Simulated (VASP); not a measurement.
# MgO (Fm-3m) in VASP: a series of runs

The runs below take MgO through relaxation of cell and atoms, single point, with r2SCAN.

Program: VASP 6.6.1. These are calculated values, not measurements. Logs are shortened: lines on timing, memory, paths and dates and some standing lists are left out, and cuts for length are marked.

### 1 The cell of the first run

The structure is cubic, space group Fm-3m (No. 225). The conventional cell has a = 4.051 Å, b = 4.051 Å, c = 4.051 Å, α = 90.00°, β = 90.00°, γ = 90.00°. Mg (site symmetry m-3m) has 6 O at 2.03 Å within 2.7 Å. O (site symmetry m-3m) has 6 Mg at 2.03 Å within 2.7 Å.

### 2 Relaxation of cell and atoms, r2SCAN, target pressure 23.2 GPa, at which the enthalpy is minimised

File POSCAR:

```
MgO
1.0
    0.0000000000      2.0257464076      2.0257464076
    2.0257464076      0.0000000000      2.0257464076
    2.0257464076      2.0257464076      0.0000000000
Mg O
1 1
Direct
    0.0000000000      0.0000000000      0.0000000000
    0.5000000000      0.5000000000      0.5000000000
```

File INCAR.step1:

```
PREC = Accurate ; ENCUT = 660
ISMEAR = 0 ; SIGMA = 0.01
LREAL = F ; LASPH = T
NELM = 120 ; GGA = PE
ALGO = Normal ; EDIFF = 1E-5
LWAVE = T ; LCHARG = F
GGA_COMPAT = F ; IBRION = 2
ISIF = 3 ; EDIFFG = -0.005
NELMIN = 4 ; NSW = 100
```

File INCAR.step2:

```
PREC = Accurate ; ENCUT = 660
EDIFF = 1E-7 ; ISMEAR = 0
SIGMA = 0.01 ; LREAL = F
LASPH = T ; NELM = 120
ALGO = Normal ; ISIF = 3
LWAVE = F ; LCHARG = F
METAGGA = R2SCAN ; LMIXTAU = T
IBRION = 2 ; NSW = 80
EDIFFG = -0.002 ; PSTRESS = 232.0
ISTART = 1 ; GGA_COMPAT = F
NELMIN = 4
```

File KPOINTS:

```
Automatic mesh
0
Gamma
  10 10 10
```

Potentials or basis: VASP PAW PBE potentials, release 64 (Mg, O).

Started as:

```
cat potpaw_PBE.64/Mg/POTCAR potpaw_PBE.64/O/POTCAR > POTCAR
cp INCAR.step1 INCAR
mpirun -np 1 vasp_std > vasp.out
cp INCAR.step2 INCAR
mpirun -np 1 vasp_std > vasp.out
```

OUTCAR:

```text
PREC = Accurate
   ENCUT = 660
   EDIFF = 1E-7
   ISMEAR = 0
   LREAL = F
   LASPH = T
   NELM = 120
   ISIF = 3
   METAGGA = R2SCAN
   IBRION = 2
   NSW = 80
   EDIFFG = -0.002
   PSTRESS = 232.0
   ISTART = 1
   NELMIN = 4

 ion  position               nearest neighbor table
   1  0.000  0.000  0.000-   2 2.03   2 2.03   2 2.03   2 2.03   2 2.03   2 2.03
   2  0.500  0.500  0.500-   1 2.03   1 2.03   1 2.03   1 2.03   1 2.03   1 2.03

  LATTYP: Found a face centered cubic cell.
 ALAT       =     4.0514928152

  Lattice vectors:

 A1 = (   0.0000000000,   2.0257464076,   2.0257464076)
 A2 = (   2.0257464076,   0.0000000000,   2.0257464076)
 A3 = (   2.0257464076,   2.0257464076,   0.0000000000)

Analysis of symmetry for initial positions (statically):
=====================================================================
 Subroutine PRICEL returns:
 Original cell was already a primitive cell.

 Routine SETGRP: Setting up the symmetry group for a
 face centered cubic supercell.

 Subroutine GETGRP returns: Found 48 space group operations
 (whereof 48 operations were pure point group operations)
 out of a pool of 48 trial point group operations.

The static configuration has the point symmetry O_h .

Analysis of symmetry for dynamics (positions and initial velocities):
=====================================================================
 Subroutine PRICEL returns:
 Original cell was already a primitive cell.

 Routine SETGRP: Setting up the symmetry group for a
 face centered cubic supercell.

 Subroutine GETGRP returns: Found 48 space group operations
 (whereof 48 operations were pure point group operations)
 out of a pool of 48 trial point group operations.

The dynamic configuration has the point symmetry O_h .

 Subroutine INISYM returns: Found 48 space group operations
 (whereof 48 operations are pure point group operations),
 and found     1 'primitive' translations

----------------------------------------------------------------------------------------

                                     Primitive cell

  volume of cell :      16.6259

  direct lattice vectors                    reciprocal lattice vectors
     0.000000000  2.025746408  2.025746408    -0.246822602  0.246822602  0.246822602
     2.025746408  0.000000000  2.025746408     0.246822602 -0.246822602  0.246822602
     2.025746408  2.025746408  0.000000000     0.246822602  0.246822602 -0.246822602

  length of vectors
     2.864838044  2.864838044  2.864838044     0.427509288  0.427509288  0.427509288

  position of ions in fractional coordinates (direct lattice)
     0.000000000  0.000000000  0.000000000
     0.500000000  0.500000000  0.500000000

  ion indices of the primitive-cell ions
   primitive index   ion index
                 1           1
                 2           2

----------------------------------------------------------------------------------------

 KPOINTS: Automatic mesh

Automatic generation of k-mesh.
 Grid dimensions read from file:
 generate k-points for:   10   10   10

 Generating k-lattice:

  Cartesian coordinates                     Fractional coordinates (reciprocal lattice)
    -0.024682260  0.024682260  0.024682260     0.100000000  0.000000000  0.000000000
     0.024682260 -0.024682260  0.024682260     0.000000000  0.100000000  0.000000000
     0.024682260  0.024682260 -0.024682260     0.000000000  0.000000000  0.100000000

  Length of vectors
     0.042750929  0.042750929  0.042750929

  Shift w.r.t. Gamma in fractional coordinates (k-lattice)
     0.000000000  0.000000000  0.000000000

 Subroutine IBZKPT returns following result:
 ===========================================

 Found     47 irreducible k-points:

 Following reciprocal coordinates:
            Coordinates               Weight
  0.000000  0.000000  0.000000      1.000000
  0.100000  0.000000  0.000000      8.000000
  0.200000  0.000000  0.000000      8.000000
  0.300000  0.000000  0.000000      8.000000
  0.400000  0.000000  0.000000      8.000000
  0.500000  0.000000  0.000000      4.000000
[... 16 lines left out ...]
  0.300000  0.300000  0.000000      6.000000
  0.400000  0.300000  0.000000     24.000000
 [... further k-points ...]
   k-points           NKPTS =     47   k-points in BZ     NKDIM =     47   number of bands    NBANDS=      8
   number of dos      NEDOS =    301   number of ions     NIONS =      2
   total plane-waves  NPLWV =  13824
   dimension x,y,z NGX =    24 NGY =   24 NGZ =   24
   dimension x,y,z NGXF=    48 NGYF=   48 NGZF=   48
   ions per type =               1   1
   NGX,Y,Z   is equivalent  to a cutoff of  13.93, 13.93, 13.93 a.u.
   NGXF,Y,Z  is equivalent  to a cutoff of  27.85, 27.85, 27.85 a.u.
 SYSTEM =  unknown system
   PREC   = accura    normal or accurate (medium, high low for compatibility)
   ISTART =      1    job   : 0-new  1-cont  2-samecut
   ICHARG =      0    charge: 1-file 2-atom 10-const
   ISPIN  =      1    spin polarized calculation?
   LNONCOLLINEAR =      F non collinear calculations
   LSORBIT =      F    spin-orbit coupling
   LASPH  =      T    aspherical Exc in radial PAW
   ENCUT  =  660.0 eV  48.51 Ry    6.96 a.u.   6.00  6.00  6.00*2*pi/ulx,y,z
   NELM   =    120;   NELMIN=  4; NELMDL=  0     # of ELM steps
   EDIFF  = 0.1E-06   stopping-criterion for ELM
   LREAL  =      F    real-space projection
   EDIFFG = -.2E-02   stopping-criterion for IOM
   NSW    =     80    number of steps for IOM
   IBRION =      2    ionic relax: 0-MD 1-quasi-New 2-CG
   NFREE  =      1    steps in history (QN), initial steepest desc. (CG)
   ISIF   =      3    stress and relaxation
   ISYM   =      2    0-nonsym 1-usesym 2-fastsym
   POTIM  = 0.5000    time-step for ionic-motion
   TEBEG  =    0.0;   TEEND  =   0.0 temperature during run
   PSTRESS=  232.0 pullay stress
   NELECT =       8.0000    total number of electrons
   NUPDOWN=      -1.0000    fix difference up-down
   EMIN   =  10.00;   EMAX   =-10.00  energy-range for DOS
   EFERMI =   0.00;   METHOD = LEGACY
   ISMEAR =     0;   SIGMA  =   0.01  broadening in eV -4-tet -1-fermi 0-gaus
   EFERMI_NEDOS =   21; number of points for ismear=-14 and -15
   IALGO  =     38    algorithm
   IMIX   =      4    mixing-type and parameters
     AMIX     =   0.40;   BMIX     =  1.00
     AMIX_MAG =   1.60;   BMIX_MAG =  1.00
  volume/ion in A,a.u.               =       8.31        56.10
  Fermi-wavevector in a.u.,A,eV,Ry     =   1.282852  2.424238 22.391219  1.645708
  Thomas-Fermi vector in A             =   2.415139
   LORBIT       =      0    0 simple, 1 ext, 2 COOP (PROOUT), +10 PAW based schemes
   METAGGA = R2SCAN    functional components
   LHFCALC =     F    Hartree Fock is set to
   AEXX    =    0.0000 exact exchange contribution
   IVDW    =     0    specifies the selected vdW correction
   LEPSILON=     F    determine dielectric tensor
   LRPA    =     F    only Hartree local field effects (RPA)
 conjugate gradient relaxation of ions
 non-spin polarized calculation
 Gauss-broadening in eV      SIGMA  =   0.01
  energy-cutoff  :      660.00
  volume of cell :       16.63
 maximum number of plane-waves:       656
   NGX = 13   NGY = 13   NGZ = 13

--------------------------------------- Ionic step        1  -------------------------------------------

 number of electron       7.9999999 magnetization

 Free energy of the ion-electron system (eV)
  ---------------------------------------------------
  ext. energy  EPLUGINS =         0.00000000
  ---------------------------------------------------
  free energy    TOTEN  =       -16.05025751 eV

  energy without entropy =      -16.05025751  energy(sigma->0) =      -16.05025751

------------------------ aborting loop because EDIFF is reached ----------------------------------------

  FORCE on cell =-STRESS in cart. coord.  units (eV):
  Direction    XX          YY          ZZ          XY          YZ          ZX
  --------------------------------------------------------------------------------------
  -------------------------------------------------------------------------------------
  Total        2.2645741      2.2645741      2.2645741     -0.0000000      0.0000000     -0.0000000
  in kB      218.2287088    218.2287088    218.2287088     -0.0000000      0.0000000     -0.0000000
  external PRESSURE =     -13.7712912 kB  Pullay stress =     232.0000000 kB
[... 61 lines left out ...]
  enthalpy is  TOTEN    =       -13.6428099194 eV   P V=        2.3826691258

--------------------------------------- Ionic step        3  -------------------------------------------

 number of electron       7.9999999 magnetization

 Free energy of the ion-electron system (eV)
  ---------------------------------------------------
  ext. energy  EPLUGINS =         0.00000000
  ---------------------------------------------------
  free energy    TOTEN  =       -16.03788874 eV

  energy without entropy =      -16.03788874  energy(sigma->0) =      -16.03788874

 E-fermi :   3.8519     XC(G=0): -12.2343

 val. band max:        3.7314096075   @ k =   0.0000   0.0000   0.0000
 cond. band min:      10.6722286453   @ k =   0.0000   0.0000   0.0000
 fundamental gap:      6.9408190377
 Fermi energy:         3.8518810564

 k-point     1 :       0.0000    0.0000    0.0000
  band No.  band energies     occupation
      1     -15.1368      2.00000
      2       3.7314      2.00000
      3       3.7314      2.00000
      4       3.7314      2.00000
      5      10.6722      0.00000
      6      21.2839      0.00000
      7      21.2839      0.00000
      8      21.2839      0.00000
[... 243 lines left out ...]
 k-point    24 :       0.4000    0.3000    0.0000
  band No.  band energies     occupation
      1     -13.6386      2.00000
      2      -0.2720      2.00000
      3       2.2256      2.00000
      4       2.4716      2.00000
      5      14.9924      0.00000
      6      15.9360      0.00000
      7      19.9194      0.00000
      8      24.9203      0.00000

 [... further k-points ...]
[... 5 lines left out ...]
  --------------------------------------------------------------------------------------
  -------------------------------------------------------------------------------------
  Total        2.3958062      2.3958062      2.3958062      0.0000000      0.0000000      0.0000000
  in kB      232.1042333    232.1042333    232.1042333      0.0000000      0.0000000      0.0000000
  external PRESSURE =       0.1042333 kB  Pullay stress =     232.0000000 kB
[... 17 lines left out ...]
  FREE ENERGIE OF THE ION-ELECTRON SYSTEM (eV)
  ---------------------------------------------------
  free  energy   TOTEN  =       -16.0378887423 eV

  energy  without entropy=      -16.0378887423  energy(sigma->0) =      -16.03788874

  enthalpy is  TOTEN    =       -13.6431584819 eV   P V=        2.3947302604

 reached required accuracy - stopping structural energy minimisation
```

It took 92 s on 1 thread of Intel Xeon (Emerald Rapids), shared host; peak memory 0.15 GiB.

What came out:

```yaml
Free_energy: -16.0379 eV
Relaxed_volume: 8.27 Å³/atom
Relaxed_cell: a = 2.860 Å, b = 2.860 Å, c = 2.860 Å, α = 60.00°, β = 60.00°, γ = 60.00°
Space_group_after_relaxing_to_0.1_Å: Fm-3m (No. 225)
Energy_change_on_relaxing_the_run_minimises_the_enthalpy: +6.2 meV/atom
Ionic_steps: 3
Pressure_after_relaxing: 23.2 GPa
Band_gap_on_the_k_mesh: 6.94 eV
```

The path:
| step | energy change (eV) | largest force (eV/Å) | pressure (GPa) | volume (Å³) |
| --- | --- | --- | --- | --- |
| 1 | 0.0000 | 0.0000 | 21.82 | 16.63 |
| 2 | 0.0248 | 0.0000 | 24.55 | 16.45 |
| 3 | 0.0124 | 0.0000 | 23.21 | 16.54 |

Final structure:
```xyz
2
Lattice="0.0000 2.0222 2.0222 2.0222 0.0000 2.0222 2.0222 2.0222 0.0000" Properties=species:S:1:pos:R:3 pbc="T T T"
Mg    0.0000    0.0000    0.0000
O     2.0222    2.0222    2.0222
```

Levels at points of the mesh, in eV from the valence-band top:
| k point | band 1 | band 2 | band 3 | band 4 | band 5 | band 6 | band 7 | band 8 |
| --- | --- | --- | --- | --- | --- | --- | --- | --- |
| (0.00, 0.00, 0.00) | -18.87 | 0.00 | 0.00 | 0.00 | 6.94 | 17.55 | 17.55 | 17.55 |
| (0.50, 0.00, 0.00) | -17.29 | -5.18 | -0.82 | -0.82 | 9.65 | 15.30 | 18.75 | 18.75 |
| (0.50, 0.50, 0.00) | -17.00 | -4.63 | -1.55 | -1.55 | 10.18 | 12.51 | 15.72 | 22.40 |

Caveat: the cell is relaxed towards a set pressure, so the run minimises the enthalpy, not the energy; the PAW data sets were made with another functional, which shifts forces and pressure a little.

### 3 Single point, r2SCAN

This run uses another cell than the first one, of 8.67 Å³/atom.

File POSCAR:

```
MgO
1.0
    0.0000000000      2.0542572130      2.0542572130
    2.0542572130      0.0000000000      2.0542572130
    2.0542572130      2.0542572130      0.0000000000
Mg O
1 1
Direct
    0.0000000000      0.0000000000      0.0000000000
    0.5000000000      0.5000000000      0.5000000000
```

File INCAR.step1:

```
SYSTEM = MgO
  PREC = Accurate
  ENCUT = 660
  ISMEAR = 0
  SIGMA = 0.02
  LREAL = .False.
  LASPH = .True.
  NELM = 120
  NBANDS = 11
  GGA = PE
  ALGO = Normal
  EDIFF = 1E-5
  LWAVE = .True.
  LCHARG = .False.
  GGA_COMPAT = .False.
```

File INCAR.step2:

```
SYSTEM = MgO
  PREC = Accurate
  ENCUT = 660
  EDIFF = 1E-6
  ISMEAR = 0
  SIGMA = 0.02
  LREAL = .False.
  LASPH = .True.
  NELM = 120
  ALGO = Normal
  ISIF = 2
  LWAVE = .False.
  LCHARG = .False.
  METAGGA = R2SCAN
  LMIXTAU = .True.
  NBANDS = 11
  ISTART = 1
  GGA_COMPAT = .False.
```

File KPOINTS:

```
regular mesh
0
Gamma
  10 10 10
  0 0 0
```

Potentials or basis: VASP PAW PBE potentials, release 64 (Mg, O).

Started as:

```
cat potpaw_PBE.64/Mg/POTCAR potpaw_PBE.64/O/POTCAR > POTCAR
cp INCAR.step1 INCAR
mpirun -np 1 vasp_std > vasp.out
cp INCAR.step2 INCAR
mpirun -np 1 vasp_std > vasp.out
```

OUTCAR:

```text
SYSTEM = MgO
   PREC = Accurate
   ENCUT = 660
   EDIFF = 1E-6
   ISMEAR = 0
   LREAL = .False.
   LASPH = .True.
   NELM = 120
   ISIF = 2
   METAGGA = R2SCAN
   ISTART = 1

 ion  position               nearest neighbor table
   1  0.000  0.000  0.000-   2 2.05   2 2.05   2 2.05   2 2.05   2 2.05   2 2.05
   2  0.500  0.500  0.500-   1 2.05   1 2.05   1 2.05   1 2.05   1 2.05   1 2.05

  LATTYP: Found a face centered cubic cell.
 ALAT       =     4.1085144260

  Lattice vectors:

 A1 = (   0.0000000000,   2.0542572130,   2.0542572130)
 A2 = (   2.0542572130,   0.0000000000,   2.0542572130)
 A3 = (   2.0542572130,   2.0542572130,   0.0000000000)

Analysis of symmetry for initial positions (statically):
=====================================================================
 Subroutine PRICEL returns:
 Original cell was already a primitive cell.

 Routine SETGRP: Setting up the symmetry group for a
 face centered cubic supercell.

 Subroutine GETGRP returns: Found 48 space group operations
 (whereof 48 operations were pure point group operations)
 out of a pool of 48 trial point group operations.

The static configuration has the point symmetry O_h .

Analysis of symmetry for dynamics (positions and initial velocities):
[... 168 lines left out ...]
      1     -15.2530      2.00000
      2       3.3441      2.00000
      3       3.3441      2.00000
      4       3.3441      2.00000
      5       9.7452      0.00000
      6      20.6221      0.00000
      7      20.6221      0.00000
      8      20.6221      0.00000
      9      24.9905      0.00000
     10      26.8371      0.00000
     11      26.8371      0.00000
[... 309 lines left out ...]
 k-point    24 :       0.4000    0.3000    0.0000
  band No.  band energies     occupation
      1     -13.8736      2.00000
      2      -0.4893      2.00000
      3       1.9132      2.00000
      4       2.1460      2.00000
      5      14.4504      0.00000
      6      15.0189      0.00000
      7      18.9709      0.00000
      8      23.8558      0.00000
      9      24.0977      0.00000
     10      30.6020      0.00000
     11      33.4277      0.00000

 [... further k-points ...]
[... 5 lines left out ...]
  --------------------------------------------------------------------------------------
  -------------------------------------------------------------------------------------
  Total        1.2799594      1.2799594      1.2799594      0.0000000      0.0000000      0.0000000
  in kB      118.2802726    118.2802726    118.2802726      0.0000000      0.0000000      0.0000000
  external PRESSURE =     118.2802726 kB  Pullay stress =       0.0000000 kB

 VOLUME and BASIS-vectors are now :
 -----------------------------------------------------------------------------
  energy-cutoff  :      660.00
  volume of cell :       17.34
      direct lattice vectors                 reciprocal lattice vectors
     0.000000000  2.054257213  2.054257213    -0.243396979  0.243396979  0.243396979
     2.054257213  0.000000000  2.054257213     0.243396979 -0.243396979  0.243396979
     2.054257213  2.054257213  0.000000000     0.243396979  0.243396979 -0.243396979

 POSITION                                       TOTAL-FORCE (eV/Angst)
 -----------------------------------------------------------------------------------
      0.00000      0.00000      0.00000        -0.000000      0.000000      0.000000
      2.05426      2.05426      2.05426         0.000000     -0.000000      0.000000
 -----------------------------------------------------------------------------------
    total drift:                               -0.000000     -0.000000      0.000000

  FREE ENERGIE OF THE ION-ELECTRON SYSTEM (eV)
  ---------------------------------------------------
  free  energy   TOTEN  =       -16.1265000721 eV

  energy  without entropy=      -16.1265000721  energy(sigma->0) =      -16.12650007
```

OSZICAR.step1:

```text
N       E                     dE             d eps       ncg     rms          rms(c)
DAV:   1     0.246742292349E+02    0.24674E+02   -0.52941E+03  1106   0.795E+02
DAV:   2    -0.125208962664E+02   -0.37195E+02   -0.36040E+02  1200   0.164E+02
DAV:   3    -0.133986983858E+02   -0.87780E+00   -0.87694E+00  1257   0.224E+01
DAV:   4    -0.134009622993E+02   -0.22639E-02   -0.22639E-02  1142   0.126E+00
DAV:   5    -0.134009692906E+02   -0.69913E-05   -0.69913E-05  1208   0.692E-02    0.730E+00
DAV:   6    -0.118345729706E+02    0.15664E+01   -0.82649E+00  1070   0.164E+01    0.212E+00
DAV:   7    -0.118247052768E+02    0.98677E-02   -0.59122E-02  1136   0.210E+00    0.134E+00
DAV:   8    -0.118199751278E+02    0.47301E-02   -0.23918E-02  1079   0.178E+00    0.217E-01
DAV:   9    -0.118196299837E+02    0.34514E-03   -0.58671E-04  1208   0.166E-01    0.120E-01
DAV:  10    -0.118196208416E+02    0.91421E-05   -0.53391E-04  1127   0.169E-01    0.134E-02
DAV:  11    -0.118196207402E+02    0.10143E-06   -0.48519E-06   658   0.188E-02
   1 F= -.11819621E+02 E0= -.11819621E+02  d E =-.141608E-47
```

Run time: 38 s. Hardware: 1 thread of Intel Xeon 8481C, shared host; peak memory 0.15 GiB.

What came out:

```
Free energy            : -16.1265 eV
Pressure               : 11.8 GPa
Band gap on the k mesh : 6.40 eV
```

Caveat: the cell stands under pressure; the PAW data sets were made with another functional, which shifts forces and pressure a little. r2SCAN opens gaps a little over a GGA but as a rule still falls short of measured ones.

(Part 1 of 2 ends here.)
